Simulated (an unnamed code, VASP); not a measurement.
VO2 in VASP and in the unnamed code

File INCAR:

```
SYSTEM = VO2
ALGO = Normal ; EDIFF = 1E-6
ENCUT = 600 ; GGA = PE
GGA_COMPAT = .FALSE. ; ISIF = 2
ISMEAR = -1 ; ISPIN = 2
LASPH = .TRUE. ; LCHARG = .FALSE.
LMAXMIX = 4 ; LORBIT = 11
LREAL = .FALSE. ; LWAVE = .FALSE.
MAGMOM = 2 -2 -2 2 0 0 0 0 0 0 0 0 ; NBANDS = 66
NELM = 200 ; PREC = Accurate
SIGMA = 0.03
```

KPOINTS

```
k-points
0
G
  3 3 3
  0 0 0
```

POSCAR

```
VO2
1.0
   -4.5983000000      0.0000000000      0.0000000000
    0.0000000000     -4.5983000000     -2.8514000000
    0.0000000000     -4.5983000000      2.8514000000
V O
4 8
Direct
    0.0000000000      0.0000000000      0.0000000000
    0.0000000000      0.5000000000      0.5000000000
    0.5000000000      0.0000000000      0.5000000000
    0.5000000000      0.5000000000      0.0000000000
    0.3001000000      0.6500500000      0.6500500000
    0.3001000000      0.1500500000      0.1500500000
    0.1999000000      0.6500500000      0.1500500000
    0.1999000000      0.1500500000      0.6500500000
    0.6999000000      0.8499500000      0.8499500000
    0.6999000000      0.3499500000      0.3499500000
    0.8001000000      0.8499500000      0.3499500000
    0.8001000000      0.3499500000      0.8499500000
```

Input for the unnamed code:

```yaml
crystal:
  lattice:
    - [-4.5983, 0.0, 0.0]
    - [0.0, -4.5983, -2.8514]
    - [0.0, -4.5983, 2.8514]
  atoms:
    - { symbol: V, position: [0.0, 0.0, 0.0], spin: 2.0 }
    - { symbol: V, position: [0.0, 0.5, 0.5], spin: -2.0 }
    - { symbol: V, position: [0.5, 0.0, 0.5], spin: -2.0 }
    - { symbol: V, position: [0.5, 0.5, 0.0], spin: 2.0 }
    - { symbol: O, position: [0.3001, 0.65005, 0.65005] }
    - { symbol: O, position: [0.3001, 0.15005, 0.15005] }
    - { symbol: O, position: [0.1999, 0.65005, 0.15005] }
    - { symbol: O, position: [0.1999, 0.15005, 0.65005] }
    - { symbol: O, position: [0.6999, 0.84995, 0.84995] }
    - { symbol: O, position: [0.6999, 0.34995, 0.34995] }
    - { symbol: O, position: [0.8001, 0.84995, 0.34995] }
    - { symbol: O, position: [0.8001, 0.34995, 0.84995] }
magnetization:
  spin_polarized: true
hamiltonian:
  xc: pbe
  pseudopotentials: { kind: paw }
basis:
  ecutwfc: 420
kpoints:
  mp_grid: { grid: [3, 3, 3] }
scf:
  occupations: { method: fermi_dirac, width: 0.03 }
  lower_state_search: "off"
output:
  forces: true
  stress: true
```

Alike in both runs: task single point; functional PBE; k mesh 3 × 3 × 3; occupations fermi-dirac, width 0.03 eV; collinear spin.

```csv
,VASP,unnamed code
version,VASP 6.6.1,unnamed code
potentials or method,"VASP PAW PBE potentials, release 64 (V_sv, O)","PAW, plane waves, scalar-relativistic"
plane-wave cutoff (eV),600,420
valence electrons in the cell,100,100
```

VASP gave:

| Quantity | Value |
| --- | --- |
| pressure (GPa) | -3.1 |
| traceless stress, the component that is largest in VASP (GPa) | -2.11 |
| rms of the force components (eV/Å) | 0.023 |
| net moment per atom (μB) | 0.00 |
| size of the moment on the site where the two differ most (μB) | 0.62 |

Q: Which values does the unnamed code return?

A: Pressure (GPa): -3.7; traceless stress, the component that is largest in VASP (GPa): -2.36; rms of the force components (eV/Å): 0.037; net moment per atom (μB): 0.00; size of the moment on the site where the two differ most (μB): 0.50.

Site moments also hang on the region over which each program counts them. Atom by atom the forces differ by 0.014 eV/Å (rms over components). With one functional, cell and mesh, what is left measures potentials, basis and numerics.

The k mesh is coarse, so the values compare programs but aren't converged.

Cost of the runs:

- unnamed code: 2.9 s of wall time on 4 threads of an AMD EPYC 7R43 (Zen 3), started by `dft run input.yaml --threads 4 --pin off --max-ram 9216MiB --backend cpu --events-out ev --progress --plain --runs-dir out`.

Each time is that of a single run on a shared host, so it is rough. A time includes anything else that the run computed. The unnamed code was a development build.
